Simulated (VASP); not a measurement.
A run of VASP 6.6.1 is set up as follows.

Contents of POSCAR:

```
HfB
1.0
    0.0000000000     -2.4141707883     -2.4141707883
    2.4141707883      0.0000000000     -2.4141707883
    2.4141707883     -2.4141707883      0.0000000000
Hf B
1 1
Direct
    0.0000000000      0.0000000000      0.0000000000
    0.5000000000      0.5000000000      0.5000000000
```

The input INCAR.step1:

```
SYSTEM = HfB
ALGO = Normal ; EDIFF = 1E-4
ENCUT = 600 ; GGA = PE
ISMEAR = 0 ; LASPH = .True.
LCHARG = .False. ; LREAL = .False.
LWAVE = .True. ; NELM = 100
PREC = Accurate ; SIGMA = 0.1
```

Contents of INCAR.step2:

```
SYSTEM = HfB
ALGO = Normal ; EDIFF = 1E-6
EDIFFG = -0.005 ; ENCUT = 600
IBRION = 2 ; ISIF = 3
ISMEAR = 0 ; ISTART = 1
LASPH = .True. ; LCHARG = .False.
LMIXTAU = .True. ; LREAL = .False.
LWAVE = .False. ; METAGGA = R2SCAN
NELM = 100 ; NSW = 100
PREC = Accurate ; SIGMA = 0.1
```

The input KPOINTS:

```
k-points
0
Gamma
  16 16 16
  0 0 0
```

Potentials or basis: VASP PAW PBE potentials, release 64 (Hf_pv, B).

Command:

```sh
$ cat potpaw_PBE.64/Hf_pv/POTCAR potpaw_PBE.64/B/POTCAR > POTCAR
$ cp INCAR.step1 INCAR
$ mpirun -np 1 vasp_std > vasp.out
$ cp INCAR.step2 INCAR
$ mpirun -np 1 vasp_std > vasp.out
```

(1) What does it give for the relaxed cell?

(2) Estimate the band gap on the k mesh.

(3) What does it give for the relaxed volume?

Results:

(1) a = 3.411 Å, b = 3.411 Å, c = 3.411 Å, α = 60.00°, β = 60.00°, γ = 60.00°.

(2) zero (an odd number of electrons rules out a gap without spin polarisation).

(3) 14.03 Å³/atom.

Caveat: the PAW data sets were made with another functional, which shifts forces and pressure a little; spin-orbit coupling is left out, which moves the levels of the heavy elements; an odd number of electrons without spin polarisation forces a metal; a magnetic or distorted state may lie lower.

Run time: the r2SCAN cell relaxation behind this (2 atoms in its input) needed 6.5 min of wall time on one MPI rank of AMD EPYC 9R45 (Zen 5). The host was shared, so the time is rough.
